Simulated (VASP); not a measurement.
# RaS (Cmcm) in VASP: further runs, part 2 of 2

VASP 6.6.1.

## (4) Single point, PBEsol

This run uses another cell than the first one, of 31.65 Å³/atom.

The input, INCAR:

```
PREC = Accurate
ENCUT = 520
EDIFF = 1E-6
ISMEAR = 0
SIGMA = 0.05
LREAL = False
LASPH = True
NELM = 100
ALGO = Normal
ISIF = 2
LWAVE = False
LCHARG = False
GGA = PS
NBANDS = 24
```

The input, KPOINTS:

```
regular mesh
0
Gamma
  6 6 6
```

The input, POSCAR:

```
RaS
1.0
    2.0784774055     -6.0658145147      0.0000000000
    2.0784774055      6.0658145147      0.0000000000
    0.0000000000      0.0000000000      5.0214005616
Ra S
2 2
Direct
    0.8815283752      0.1184716248      0.2500000000
    0.1184716248      0.8815283752      0.7500000000
    0.6206672684      0.3793327316      0.2500000000
    0.3793327316      0.6206672684      0.7500000000
```

Potentials or basis: VASP PAW PBE potentials, release 64 (Ra_sv, S).

Run with:

```bash
cat potpaw_PBE.64/Ra_sv/POTCAR potpaw_PBE.64/S/POTCAR > POTCAR
mpirun -np 1 vasp_std > vasp.out
```

OUTCAR:

```text
PREC = Accurate
   ENCUT = 520
   EDIFF = 1E-6
   ISMEAR = 0
   LREAL = False
   LASPH = True
   NELM = 100
   ISIF = 2
   GGA = PS

 ion  position               nearest neighbor table
   1  0.882  0.118  0.250-   3 3.16
   2  0.118  0.882  0.750-   4 3.16
   3  0.621  0.379  0.250-   1 3.16
   4  0.379  0.621  0.750-   2 3.16

  LATTYP: Found a base centered orthorhombic cell.
 ALAT       =     4.1569548110
 B/A-ratio  =     2.9183932905
 C/A-ratio  =     1.2079516834
[... 845 lines left out ...]

  FORCE on cell =-STRESS in cart. coord.  units (eV):
  Direction    XX          YY          ZZ          XY          YZ          ZX
  --------------------------------------------------------------------------------------
  -------------------------------------------------------------------------------------
  Total        0.0002366     -0.0266254      0.0650185      0.0000000     -0.0000000      0.0000000
  in kB        0.0029938     -0.3369131      0.8227311      0.0000000     -0.0000000      0.0000000
  external PRESSURE =       0.1629373 kB  Pullay stress =       0.0000000 kB

 VOLUME and BASIS-vectors are now :
 -----------------------------------------------------------------------------
  energy-cutoff  :      520.00
  volume of cell :      126.62
      direct lattice vectors                 reciprocal lattice vectors
     2.078477406 -6.065814515  0.000000000     0.240560710 -0.082429161  0.000000000
     2.078477406  6.065814515  0.000000000     0.240560710  0.082429161  0.000000000
     0.000000000  0.000000000  5.021400562     0.000000000  0.000000000  0.199147626

 POSITION                                       TOTAL-FORCE (eV/Angst)
 -----------------------------------------------------------------------------------
      2.07848     -4.62856      1.25535         0.000000     -0.004680      0.000000
      2.07848      4.62856      3.76605         0.000000      0.004680     -0.000000
      2.07848     -1.46389      1.25535         0.000000      0.006497     -0.000000
      2.07848      1.46389      3.76605         0.000000     -0.006497      0.000000
 -----------------------------------------------------------------------------------
    total drift:                               -0.000000      0.000000     -0.000000

  FREE ENERGIE OF THE ION-ELECTRON SYSTEM (eV)
  ---------------------------------------------------
  free  energy   TOTEN  =       -19.3839704647 eV

  energy  without entropy=      -19.3839704647  energy(sigma->0) =      -19.38397046
```

OSZICAR:

```text
N       E                     dE             d eps       ncg     rms          rms(c)
DAV:   1     0.269932946034E+03    0.26993E+03   -0.12409E+04  2496   0.115E+03
DAV:   2     0.755814912653E+01   -0.26237E+03   -0.24991E+03  3512   0.287E+02
DAV:   3    -0.192279964850E+02   -0.26786E+02   -0.26486E+02  3328   0.931E+01
DAV:   4    -0.204202105111E+02   -0.11922E+01   -0.11904E+01  4032   0.206E+01
DAV:   5    -0.204440619043E+02   -0.23851E-01   -0.23847E-01  3576   0.259E+00    0.153E+01
DAV:   6    -0.194127761698E+02    0.10313E+01   -0.22275E+00  3032   0.602E+00    0.927E+00
DAV:   7    -0.193892334796E+02    0.23543E-01   -0.83029E-01  3352   0.377E+00    0.801E+00
DAV:   8    -0.193966770005E+02   -0.74435E-02   -0.81297E-02  3432   0.144E+00    0.873E+00
DAV:   9    -0.193995734728E+02   -0.28965E-02   -0.46359E-03  4024   0.433E-01    0.127E+01
DAV:  10    -0.193846391236E+02    0.14934E-01   -0.86399E-02  2968   0.145E+00    0.399E+00
DAV:  11    -0.193858656735E+02   -0.12265E-02   -0.64561E-03  3592   0.402E-01    0.457E+00
DAV:  12    -0.193858288081E+02    0.36865E-04   -0.67076E-04  3296   0.143E-01    0.411E+00
DAV:  13    -0.193848147476E+02    0.10141E-02   -0.42255E-04  3096   0.108E-01    0.277E+00
DAV:  14    -0.193846815941E+02    0.13315E-03   -0.89858E-05  3736   0.423E-02    0.251E+00
DAV:  15    -0.193842201647E+02    0.46143E-03   -0.22210E-04  3088   0.718E-02    0.151E+00
DAV:  16    -0.193839808281E+02    0.23934E-03   -0.40947E-04  3960   0.879E-02    0.363E-01
DAV:  17    -0.193839703102E+02    0.10518E-04   -0.36359E-05  4072   0.283E-02    0.575E-02
DAV:  18    -0.193839704647E+02   -0.15456E-06   -0.16275E-06  2712   0.575E-03
   1 F= -.19383970E+02 E0= -.19383970E+02  d E =-.608956E-21
```

Wall time 3.6 min (1 thread of AMD EPYC 9R45 (Zen 5), shared host); peak memory 0.35 GiB.

What came out:

```
Free energy            : -19.3840 eV
Pressure               : 0.0 GPa
Largest force          : 0.006 eV/Å
Band gap on the k mesh : 2.11 eV (least direct gap 2.14 eV)
```

Forces in eV/Å, atoms in the order of the input:
```
Ra   0.000 -0.005  0.000
Ra   0.000  0.005  0.000
S    0.000  0.006  0.000
S    0.000 -0.006  0.000
```

Stress tensor (GPa, compression positive):
```
 0.00  0.00  0.00
 0.00 -0.03  0.00
 0.00  0.00  0.08
```

Levels at points of the mesh, in eV from the valence-band top:
```csv
k point,band 14,band 15,band 16,band 17,band 18,band 19
"(0.00, 0.00, 0.00)",-0.18,-0.07,-0.05,2.28,2.67,2.81
"(0.50, 0.00, 0.00)",-1.60,-1.20,-0.17,4.36,4.58,4.73
"(0.50, 0.50, 0.00)",-0.12,-0.12,-0.03,2.11,3.22,4.11
"(0.00, 0.00, 0.50)",-0.79,-0.49,-0.49,4.05,4.05,4.72
"(0.50, 0.00, 0.50)",-0.69,-0.20,-0.20,3.24,3.24,4.65
"(0.50, 0.50, 0.50)",-0.80,-0.65,-0.65,4.24,4.24,5.08
```

Caveat: the PAW data sets were made with another functional, which shifts forces and pressure a little; spin-orbit coupling is left out, which moves the levels of the heavy elements. A k mesh can miss the band edges.

## (5) Single point, PBEsol

This run uses another cell than the first one, of 33.88 Å³/atom.

The input, INCAR:

```
PREC = Accurate ; ENCUT = 520
EDIFF = 1E-7 ; ISMEAR = 0
SIGMA = 0.05 ; LREAL = False
LASPH = True ; NELM = 100
ALGO = Normal ; ISIF = 2
LWAVE = False ; LCHARG = False
GGA = PS ; NBANDS = 24
```

The input, KPOINTS:

```
regular mesh
0
Gamma
  4 4 4
```

The input, POSCAR:

```
RaS
1.0
    2.3520175216     -6.2152904086      0.0000000000
    2.3520175216      6.2152904086      0.0000000000
    0.0000000000      0.0000000000      4.6351693095
Ra S
2 2
Direct
    0.8547500000      0.1452500000      0.2500000000
    0.1452500000      0.8547500000      0.7500000000
    0.5640000000      0.4360000000      0.2500000000
    0.4360000000      0.5640000000      0.7500000000
```

Run with:

```bash
cat potpaw_PBE.64/Ra_sv/POTCAR potpaw_PBE.64/S/POTCAR > POTCAR
mpirun -np 1 vasp_std > vasp.out
```

It took 1.7 min on 1 thread of AMD EPYC 9R45 (Zen 5), shared host; peak memory 0.28 GiB.

The run converged. Its results:

```yaml
Free_energy: -16.6963 eV
Pressure: -2.2 GPa
Largest_force: 2.577 eV/Å
Band_gap_on_the_k_mesh: zero (bands 16 and 17 overlap by 0.04 eV)
```

Forces on the atoms (eV/Å):
```
Ra   0.000 -0.987  0.000
Ra   0.000  0.987  0.000
S    0.000 -2.577  0.000
S    0.000  2.577  0.000
```

Stress tensor (GPa, compression positive):
```
-7.56  0.00  0.00
 0.00 -3.27  0.00
 0.00  0.00  4.36
```

Levels at points of the mesh, in eV from the Fermi level:
```csv
k point,band 13,band 14,band 15,band 16,band 17,band 18,band 19,band 20
"(0.00, 0.00, 0.00)",-2.77,-2.15,-1.33,-0.11,-0.04,0.23,1.78,2.14
"(0.50, 0.00, 0.00)",-2.82,-2.69,-1.57,-0.74,1.06,1.42,2.55,2.74
"(0.50, 0.50, 0.00)",-2.86,-2.78,-1.38,-0.08,0.10,1.17,2.50,2.73
"(0.00, 0.00, 0.50)",-2.72,-2.72,-0.75,-0.75,1.53,1.53,2.55,2.55
"(0.50, 0.00, 0.50)",-2.59,-2.59,-0.29,-0.29,1.20,1.20,3.00,3.00
"(0.50, 0.50, 0.50)",-2.55,-2.55,-0.59,-0.59,1.01,1.01,2.33,2.33
```

Caveat: the stress differs along the axes, from -8 to 4 GPa; the PAW data sets were made with another functional, which shifts forces and pressure a little; spin-orbit coupling is left out, which moves the levels of the heavy elements.

## (6) Single point, PBEsol

This run uses another cell than the first one, of 33.88 Å³/atom.

The input, INCAR:

```
SYSTEM = RaS
PREC = Accurate
ENCUT = 520
EDIFF = 1E-6
ISMEAR = 0
SIGMA = 0.05
LREAL = .False.
LASPH = .True.
NELM = 100
ALGO = Normal
ISIF = 2
LWAVE = .False.
LCHARG = .True.
GGA = PS
LELF = .True.
LVHAR = .True.
NBANDS = 24
```

The input, KPOINTS:

```
regular mesh
0
Gamma
  4 4 4
  0 0 0
```

The input, POSCAR:

```
RaS
1.0
    2.1438162278     -6.3347809484      0.0000000000
    2.1438162278      6.3347809484      0.0000000000
    0.0000000000      0.0000000000      4.9894011740
Ra S
2 2
Direct
    0.8775138664      0.1224861336      0.2500000000
    0.1224861336      0.8775138664      0.7500000000
    0.6247051146      0.3752948854      0.2500000000
    0.3752948854      0.6247051146      0.7500000000
```

Potentials or basis: VASP PAW PBE potentials, release 64 (Ra_sv, S).

Run with:

```bash
cat potpaw_PBE.64/Ra_sv/POTCAR potpaw_PBE.64/S/POTCAR > POTCAR
mpirun -np 1 vasp_std > vasp.out
```

Run time: 89 s. Hardware: 1 thread of AMD EPYC 9R45 (Zen 5), shared host; peak memory 0.31 GiB.

The run converged. Its results:

```
Free energy            : -19.3194 eV
Pressure               : -1.9 GPa
Largest force          : 0.006 eV/Å
Band gap on the k mesh : 2.24 eV
```

Forces on the atoms (eV/Å):
```
Ra   0.000  0.006  0.000
Ra   0.000 -0.006  0.000
S    0.000  0.005  0.000
S    0.000 -0.005  0.000
```

Levels at points of the mesh, in eV from the valence-band top:
```
           k point  band 12  band 13  band 14  band 15  band 16  band 17  band 18  band 19  band 20  band 21
(0.00, 0.00, 0.00)    -0.38    -0.11    -0.10    -0.01     0.00     2.33     2.61     2.99     3.16     4.57
(0.50, 0.00, 0.00)    -1.78    -1.58    -1.35    -1.08    -0.12     4.48     4.57     4.75     5.29     5.80
(0.50, 0.50, 0.00)    -0.93    -0.41    -0.09    -0.02     0.00     2.24     3.28     3.95     4.53     4.65
(0.00, 0.00, 0.50)    -1.68    -0.71    -0.71    -0.50    -0.50     4.35     4.35     4.40     4.40     5.80
(0.50, 0.00, 0.50)    -0.83    -0.52    -0.52    -0.12    -0.12     3.16     3.16     4.54     4.54     5.93
(0.50, 0.50, 0.50)    -2.21    -0.71    -0.71    -0.62    -0.62     4.55     4.55     5.04     5.04     5.70
```

Caveat: the PAW data sets were made with another functional, which shifts forces and pressure a little; spin-orbit coupling is left out, which moves the levels of the heavy elements. A k mesh can miss the band edges.

## (7) Summary

```csv
task,cell,k mesh,cutoff (eV),gap on the mesh (eV),pressure (GPa),largest force (eV/Å)
single point,"a = 6.421, b = 6.421, c = 5.028 Å, angles 90.0, 90.0, 142.2°, 4 atoms, atomic positions A",6 × 6 × 6,520,2.12,-0.2,-
relaxation of shape and atoms at fixed volume,"relaxed from a = 6.433, b = 6.433, c = 5.003 Å, angles 90.0, 90.0, 142.1°, 4 atoms, atomic positions B",6 × 6 × 6,600,2.12,-0.1,0.01
single point,"a = 6.412, b = 6.412, c = 5.021 Å, angles 90.0, 90.0, 142.2°, 4 atoms, atomic positions A",6 × 6 × 6,520,2.11,0.0,0.01
single point,"a = 6.645, b = 6.645, c = 4.635 Å, angles 90.0, 90.0, 138.5°, 4 atoms, atomic positions C",4 × 4 × 4,520,none,-2.2,2.58
single point,"a = 6.688, b = 6.688, c = 4.989 Å, angles 90.0, 90.0, 142.6°, 4 atoms, atomic positions D",4 × 4 × 4,520,2.24,-1.9,0.01
```

Alike in all rows: level PBEsol; potentials or basis VASP PAW PBE potentials, release 64 (Ra_sv, S); no spin polarisation; smearing gaussian 0.05 eV.

Caveats: the PAW data sets were made with another functional, which shifts forces and pressure a little; spin-orbit coupling is left out, which moves the levels of the heavy elements; the stress differs along the axes, from -8 to 4 GPa (at least some runs).

Absolute energies hang on the potentials; compare differences alone.
